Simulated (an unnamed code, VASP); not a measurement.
KMg2Ti: VASP beside the unnamed code

INCAR

```
SYSTEM = KMg2Ti
PREC = Accurate
ENCUT = 600
EDIFF = 1E-6
ISMEAR = 0
SIGMA = 0.1
LREAL = .False.
LASPH = .True.
NELM = 80
ALGO = Fast
ISIF = 3
LWAVE = .False.
LCHARG = .False.
GGA = PE
IBRION = 2
NSW = 100
EDIFFG = -0.01
```

KPOINTS

```
regular mesh
0
Gamma
  12 12 2
  0 0 0
```

Contents of POSCAR:

```
KMg2Ti
1.0
    3.2099422130      0.0000000000      0.0000000000
   -1.6049711065      2.7798915012      0.0000000000
    0.0000000000      0.0000000000     22.9968481299
K Mg Ti
2 4 2
Direct
    0.3333333333      0.6666666667      0.7500000000
    0.6666666667      0.3333333333      0.2500000000
    0.3333333333      0.6666666667      0.3942820687
    0.6666666667      0.3333333333      0.8942820687
    0.6666666667      0.3333333333      0.6057179313
    0.3333333333      0.6666666667      0.1057179313
    0.0000000000      0.0000000000      0.5000000000
    0.0000000000      0.0000000000      0.0000000000
```

Input for the unnamed code:

```yaml
crystal:
  lattice:
    - [3.209942213, 0.0, 0.0]
    - [-1.6049711065, 2.7798915012, 0.0]
    - [0.0, 0.0, 22.9968481299]
  atoms:
    - { symbol: K, position: [0.3333333333, 0.6666666667, 0.75] }
    - { symbol: K, position: [0.6666666667, 0.3333333333, 0.25] }
    - { symbol: Mg, position: [0.3333333333, 0.6666666667, 0.3942820687] }
    - { symbol: Mg, position: [0.6666666667, 0.3333333333, 0.8942820687] }
    - { symbol: Mg, position: [0.6666666667, 0.3333333333, 0.6057179313] }
    - { symbol: Mg, position: [0.3333333333, 0.6666666667, 0.1057179313] }
    - { symbol: Ti, position: [0.0, 0.0, 0.5] }
    - { symbol: Ti, position: [0.0, 0.0, 0.0] }
basis:
  ecutwfc: 420
kpoints:
  mp_grid: { grid: [12, 12, 2] }
hamiltonian:
  xc: pbe
scf:
  occupations: { method: gaussian, width: 0.1 }
output:
  forces: true
  stress: true
  eigenvalues: true
relax:
  adjacent_minimum: "off"
  f_tol: 0.01
  max_steps: 80
  cell: { stress_tol: 0.05 }
```

Alike in both runs: task relaxation of cell and atoms; functional PBE; k mesh 12 × 12 × 2; occupations gaussian, width 0.1 eV; no spin polarisation.

```csv
,VASP,unnamed code
version,VASP 6.6.1,unnamed code
potentials or method,"VASP PAW PBE potentials, release 64 (K_sv, Mg, Ti_sv)","scalar-relativistic, plane waves, PAW"
plane-wave cutoff (eV),600,420
valence electrons in the cell,50,82
```

|  | VASP | unnamed code | unnamed code less VASP |
| --- | --- | --- | --- |
| gap on the k mesh at the Fermi level, each at its own relaxed structure (eV) | none | none | - |
| relaxed volume (Å³/atom) | 25.85 | 25.91 | +0.061 |
| relaxed length of the cell vector where the two differ most in proportion (Å) | 22.955 | 22.993 | +0.0376 |

A gap of «none» marks a metal or a gap that the smearing closes. VASP's potentials hold 50 valence electrons a cell and the unnamed code's 82, so a difference there can come from the potentials and not from the codes.

Cost of the runs:

- unnamed code: 77 s of wall time on 1 thread of an Arm Neoverse V2, started by `dft run input.yaml --threads 1 --pin off --max-ram 2560MiB --backend cpu --events-out ev --progress --plain --runs-dir out`.

Each run was timed once on a host shared with other jobs, which can slow it. The unnamed code's time covers its whole relaxation, of 4 steps. The unnamed code was a development build.
